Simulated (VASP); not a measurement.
# TiO2 (I4_1/amd) in VASP: single point with PBE

Aim: the single point of TiO2 with PBE.

All numbers are computed with VASP 6.6.1; they aren't measurements. Logs are shortened: lines on timing, memory, paths and dates and some standing lists are left out, and cuts for length are marked.

### 1 The cell of the first run

It takes space group I4_1/amd (No. 141, tetragonal). The conventional cell has a = 3.858 Å, b = 3.858 Å, c = 9.701 Å, α = 90.00°, β = 90.00°, γ = 90.00°. Ti (site symmetry -4m2) has 6 O at 1.98 to 2.00 Å within 2.6 Å. O (site symmetry 2mm) has 3 Ti at 1.98 to 2.00 Å and 2 O at 2.49 Å within 2.6 Å.

### 2 Single point, PBE (12.04 Å³/atom)

INCAR reads:

```
SYSTEM = TiO2
  ALGO = Normal
  EDIFF = 1E-7
  ENCUT = 520
  GGA = PE
  ISIF = 2
  ISMEAR = -1
  LASPH = .TRUE.
  LCHARG = .FALSE.
  LREAL = .FALSE.
  LWAVE = .FALSE.
  NBANDS = 33
  NELM = 60
  PREC = Accurate
  SIGMA = 0.02
```

KPOINTS reads:

```
k-points
0
G
  11 11 11
  0 0 0
```

POSCAR reads:

```
TiO2
1.0
   -1.9292094213      1.9292094213      4.8506040801
    1.9292094213     -1.9292094213      4.8506040801
    1.9292094213      1.9292094213     -4.8506040801
Ti O
2 4
Direct
    0.0000000000      0.0000000000      0.0000000000
    0.7500000000      0.2500000000      0.5000000000
    0.2063507074      0.2063507074      0.0000000000
    0.9563507074      0.4563507074      0.5000000000
    0.5436492926      0.0436492926      0.5000000000
    0.7936492926      0.7936492926      0.0000000000
```

Potentials or basis: VASP PAW PBE potentials, release 64 (Ti_sv, O).

The run is started by

```
$ cat potpaw_PBE.64/Ti_sv/POTCAR potpaw_PBE.64/O/POTCAR > POTCAR
$ mpirun -np 1 vasp_std > vasp.out
```

OUTCAR:

```text
SYSTEM = TiO2
   EDIFF = 1E-7
   ENCUT = 520
   GGA = PE
   ISIF = 2
   ISMEAR = -1
   LASPH = .TRUE.
   LREAL = .FALSE.
   NELM = 60
   PREC = Accurate

 ion  position               nearest neighbor table
   1  0.000  0.000  0.000-   5 1.98   4 1.98   5 1.98   4 1.98   3 2.00   6 2.00
   2  0.750  0.250  0.500-   6 1.98   3 1.98   6 1.98   3 1.98   4 2.00   5 2.00
   3  0.206  0.206  0.000-   2 1.98   2 1.98   1 2.00
   4  0.956  0.456  0.500-   1 1.98   1 1.98   2 2.00
   5  0.544  0.044  0.500-   1 1.98   1 1.98   2 2.00
   6  0.794  0.794  0.000-   2 1.98   2 1.98   1 2.00

  LATTYP: Found a body centered tetragonal cell.
 ALAT       =     3.8584188426
 C/A-ratio  =     2.5142962846

  Lattice vectors:

 A1 = (  -1.9292094213,   1.9292094213,   4.8506040801)
 A2 = (   1.9292094213,  -1.9292094213,   4.8506040801)
 A3 = (   1.9292094213,   1.9292094213,  -4.8506040801)

Analysis of symmetry for initial positions (statically):
=====================================================================
 Subroutine PRICEL returns:
 Original cell was already a primitive cell.

 Routine SETGRP: Setting up the symmetry group for a
 body centered tetragonal supercell.

 Subroutine GETGRP returns: Found 16 space group operations
 (whereof  8 operations were pure point group operations)
 out of a pool of 16 trial point group operations.

The static configuration has the point symmetry D_2d.
 The point group associated with its full space group is D_4h.

Analysis of symmetry for dynamics (positions and initial velocities):
=====================================================================
 Subroutine PRICEL returns:
 Original cell was already a primitive cell.

 Routine SETGRP: Setting up the symmetry group for a
 body centered tetragonal supercell.

 Subroutine GETGRP returns: Found 16 space group operations
 (whereof  8 operations were pure point group operations)
 out of a pool of 16 trial point group operations.

The dynamic configuration has the point symmetry D_2d.
 The point group associated with its full space group is D_4h.

 Subroutine INISYM returns: Found 16 space group operations
 (whereof  8 operations are pure point group operations),
 and found     1 'primitive' translations

----------------------------------------------------------------------------------------

                                     Primitive cell

  volume of cell :      72.2129

  direct lattice vectors                    reciprocal lattice vectors
    -1.929209421  1.929209421  4.850604080     0.000000000  0.259173522  0.103079945
     1.929209421 -1.929209421  4.850604080     0.259173522  0.000000000  0.103079945
     1.929209421  1.929209421 -4.850604080     0.259173522  0.259173522  0.000000000

  length of vectors
     5.565254525  5.565254525  5.565254525     0.278920041  0.278920041  0.366526710

  position of ions in fractional coordinates (direct lattice)
     0.000000000  0.000000000  0.000000000
     0.750000000  0.250000000  0.500000000
     0.206350707  0.206350707  0.000000000
     0.956350707  0.456350707  0.500000000
     0.543649293  0.043649293  0.500000000
     0.793649293  0.793649293  0.000000000

  ion indices of the primitive-cell ions
   primitive index   ion index
                 1           1
                 2           2
                 3           3
                 4           4
                 5           5
                 6           6

----------------------------------------------------------------------------------------

 KPOINTS: k-points

Automatic generation of k-mesh.
 Grid dimensions read from file:
 generate k-points for:   11   11   11

 Generating k-lattice:

  Cartesian coordinates                     Fractional coordinates (reciprocal lattice)
     0.000000000  0.023561229  0.009370904     0.090909091  0.000000000  0.000000000
     0.023561229  0.000000000  0.009370904     0.000000000  0.090909091  0.000000000
     0.023561229  0.023561229  0.000000000     0.000000000  0.000000000  0.090909091

  Length of vectors
     0.025356367  0.025356367  0.033320610

  Shift w.r.t. Gamma in fractional coordinates (k-lattice)
     0.000000000  0.000000000  0.000000000

 Subroutine IBZKPT returns following result:
 ===========================================

 Found    126 irreducible k-points:

 Following reciprocal coordinates:
            Coordinates               Weight
  0.000000  0.000000  0.000000      1.000000
  0.090909  0.000000  0.000000      8.000000
  0.181818  0.000000 -0.000000      8.000000
  0.272727  0.000000  0.000000      8.000000
  0.363636  0.000000  0.000000      8.000000
  0.454545 -0.000000  0.000000      8.000000
[... 16 lines left out ...]
 -0.272727  0.181818  0.000000     16.000000
 -0.181818  0.181818  0.000000      4.000000
 [... further k-points ...]
   k-points           NKPTS =    126   k-points in BZ     NKDIM =    126   number of bands    NBANDS=     33
   number of dos      NEDOS =    301   number of ions     NIONS =      6
   total plane-waves  NPLWV =  74088
   dimension x,y,z NGX =    42 NGY =   42 NGZ =   42
   dimension x,y,z NGXF=    84 NGYF=   84 NGZF=   84
   ions per type =               2   4
   NGX,Y,Z   is equivalent  to a cutoff of  12.55, 12.55, 12.55 a.u.
   NGXF,Y,Z  is equivalent  to a cutoff of  25.09, 25.09, 25.09 a.u.
 SYSTEM =  TiO2
   PREC   = accura    normal or accurate (medium, high low for compatibility)
   ISTART =      0    job   : 0-new  1-cont  2-samecut
   ICHARG =      2    charge: 1-file 2-atom 10-const
   ISPIN  =      1    spin polarized calculation?
   LNONCOLLINEAR =      F non collinear calculations
   LSORBIT =      F    spin-orbit coupling
   LASPH  =      T    aspherical Exc in radial PAW
   ENCUT  =  520.0 eV  38.22 Ry    6.18 a.u.  10.35 10.35 10.35*2*pi/ulx,y,z
   NELM   =     60;   NELMIN=  2; NELMDL= -5     # of ELM steps
   EDIFF  = 0.1E-06   stopping-criterion for ELM
   LREAL  =      F    real-space projection
   EDIFFG = 0.1E-05   stopping-criterion for IOM
   NSW    =      0    number of steps for IOM
   IBRION =     -1    ionic relax: 0-MD 1-quasi-New 2-CG
   NFREE  =      0    steps in history (QN), initial steepest desc. (CG)
   ISIF   =      2    stress and relaxation
   ISYM   =      2    0-nonsym 1-usesym 2-fastsym
   POTIM  = 0.5000    time-step for ionic-motion
   TEBEG  =    0.0;   TEEND  =   0.0 temperature during run
   PSTRESS=    0.0 pullay stress
   NELECT =      48.0000    total number of electrons
   NUPDOWN=      -1.0000    fix difference up-down
   EMIN   =  10.00;   EMAX   =-10.00  energy-range for DOS
   EFERMI =   0.00;   METHOD = LEGACY
   ISMEAR =    -1;   SIGMA  =   0.02  broadening in eV -4-tet -1-fermi 0-gaus
   EFERMI_NEDOS =   21; number of points for ismear=-14 and -15
   IALGO  =     38    algorithm
   IMIX   =      4    mixing-type and parameters
     AMIX     =   0.40;   BMIX     =  1.00
     AMIX_MAG =   1.60;   BMIX_MAG =  1.00
  volume/ion in A,a.u.               =      12.04        81.22
  Fermi-wavevector in a.u.,A,eV,Ry     =   1.428731  2.699910 27.773185  2.041272
  Thomas-Fermi vector in A             =   2.548761
   LORBIT       =      0    0 simple, 1 ext, 2 COOP (PROOUT), +10 PAW based schemes
   GGA     = PE    functional components
   LHFCALC =     F    Hartree Fock is set to
   AEXX    =    0.0000 exact exchange contribution
   IVDW    =     0    specifies the selected vdW correction
   LEPSILON=     F    determine dielectric tensor
   LRPA    =     F    only Hartree local field effects (RPA)
 non-spin polarized calculation
  energy-cutoff  :      520.00
  volume of cell :       72.21
 maximum number of plane-waves:      1957
 NGX is ok and might be reduce to    42

 number of electron      48.0000006 magnetization

 Free energy of the ion-electron system (eV)
  ---------------------------------------------------
  ext. energy  EPLUGINS =         0.00000000
  ---------------------------------------------------
  free energy    TOTEN  =       -53.82830565 eV

  energy without entropy =      -53.82830565  energy(sigma->0) =      -53.82830565

 E-fermi :   3.4250     XC(G=0): -10.4329

 val. band max:        2.8480462814   @ k =  -0.4545   0.4545   0.0000
 cond. band min:       4.8757297193   @ k =   0.0000   0.0000   0.0000
 fundamental gap:      2.0276834379
 Fermi energy:         3.4250169593

 k-point     1 :       0.0000    0.0000    0.0000
  band No.  band energies     occupation
      1     -53.7198      2.00000
      2     -53.6734      2.00000
      3     -30.1140      2.00000
      4     -29.9150      2.00000
      5     -29.9150      2.00000
      6     -29.8568      2.00000
[... 25 lines left out ...]
     32       7.7398      0.00000
     33       7.7669      0.00000

 k-point     2 :       0.0909    0.0000    0.0000
  band No.  band energies     occupation
      1     -53.7190      2.00000
      2     -53.6740      2.00000
      3     -30.1119      2.00000
      4     -29.9234      2.00000
      5     -29.9156      2.00000
      6     -29.8601      2.00000
[... 25 lines left out ...]
     32       7.7936      0.00000
     33       7.9931      0.00000

 k-point     3 :       0.1818    0.0000   -0.0000
  band No.  band energies     occupation
      1     -53.7167      2.00000
      2     -53.6757      2.00000
      3     -30.1066      2.00000
      4     -29.9453      2.00000
      5     -29.9173      2.00000
      6     -29.8682      2.00000
[... 25 lines left out ...]
     32       8.0575      0.00000
     33       8.3817      0.00000

 k-point     4 :       0.2727    0.0000    0.0000
  band No.  band energies     occupation
      1     -53.7133      2.00000
      2     -53.6782      2.00000
      3     -30.0994      2.00000
      4     -29.9731      2.00000
      5     -29.9193      2.00000
      6     -29.8771      2.00000
[... 673 lines left out ...]
     32       9.0875      0.00000
     33       9.1312      0.00000

 k-point    23 :      -0.2727    0.1818    0.0000
  band No.  band energies     occupation
      1     -53.7124      2.00000
      2     -53.6781      2.00000
      3     -30.1070      2.00000
      4     -29.9794      2.00000
      5     -29.9327      2.00000
      6     -29.8919      2.00000
[... 25 lines left out ...]
     32       8.9202      0.00000
     33       8.9703      0.00000

 k-point    24 :      -0.1818    0.1818    0.0000
  band No.  band energies     occupation
      1     -53.7152      2.00000
      2     -53.6762      2.00000
      3     -30.1103      2.00000
      4     -29.9579      2.00000
      5     -29.9284      2.00000
      6     -29.8806      2.00000
[... 25 lines left out ...]
     32       8.6721      0.00000
     33       8.6821      0.00000

 [... further k-points ...]

------------------------ aborting loop because EDIFF is reached ----------------------------------------

  FORCE on cell =-STRESS in cart. coord.  units (eV):
  Direction    XX          YY          ZZ          XY          YZ          ZX
  --------------------------------------------------------------------------------------
  -------------------------------------------------------------------------------------
  Total       -2.7627335     -2.7627335     -1.4754305      0.0000000      0.0000000      0.0000000
  in kB      -61.2964063    -61.2964063    -32.7351824      0.0000000      0.0000000      0.0000000
  external PRESSURE =     -51.7759984 kB  Pullay stress =       0.0000000 kB

 VOLUME and BASIS-vectors are now :
 -----------------------------------------------------------------------------
  energy-cutoff  :      520.00
  volume of cell :       72.21
      direct lattice vectors                 reciprocal lattice vectors
    -1.929209421  1.929209421  4.850604080     0.000000000  0.259173522  0.103079945
     1.929209421 -1.929209421  4.850604080     0.259173522  0.000000000  0.103079945
     1.929209421  1.929209421 -4.850604080     0.259173522  0.259173522  0.000000000

 POSITION                                       TOTAL-FORCE (eV/Angst)
 -----------------------------------------------------------------------------------
      0.00000      0.00000      0.00000        -0.000000     -0.000000     -0.000000
     -0.00000      1.92921      2.42530        -0.000000     -0.000000     -0.000000
      0.00000      0.00000      2.00185         0.000000     -0.000000      0.027501
      0.00000      1.92921      4.42715        -0.000000      0.000000      0.027501
      0.00000      1.92921      0.42345        -0.000000      0.000000     -0.027501
      0.00000      0.00000      7.69936         0.000000     -0.000000     -0.027501
 -----------------------------------------------------------------------------------
    total drift:                               -0.000000     -0.000000     -0.000000

  FREE ENERGIE OF THE ION-ELECTRON SYSTEM (eV)
  ---------------------------------------------------
  free  energy   TOTEN  =       -53.8283056466 eV

  energy  without entropy=      -53.8283056466  energy(sigma->0) =      -53.82830565
```

Run time: 8.1 min. Hardware: 1 thread of Intel Xeon Platinum 8559C (Emerald Rapids), shared host; peak memory 0.41 GiB.

Results:

```yaml
Free_energy: -53.8283 eV
Pressure: -5.2 GPa
Largest_force: 0.028 eV/Å
Band_gap_on_the_k_mesh: 2.03 eV (least direct gap 2.31 eV)
```

Forces in eV/Å, atoms in the order of the input:
```
Ti   0.000  0.000  0.000
Ti   0.000  0.000  0.000
O    0.000  0.000  0.028
O    0.000  0.000  0.028
O    0.000  0.000 -0.028
O    0.000  0.000 -0.028
```

Stress tensor (GPa, compression positive):
```
-6.13  0.00  0.00
 0.00 -6.13  0.00
 0.00  0.00 -3.27
```

Caveat: the cell stands under tension. A k mesh can miss the band edges.
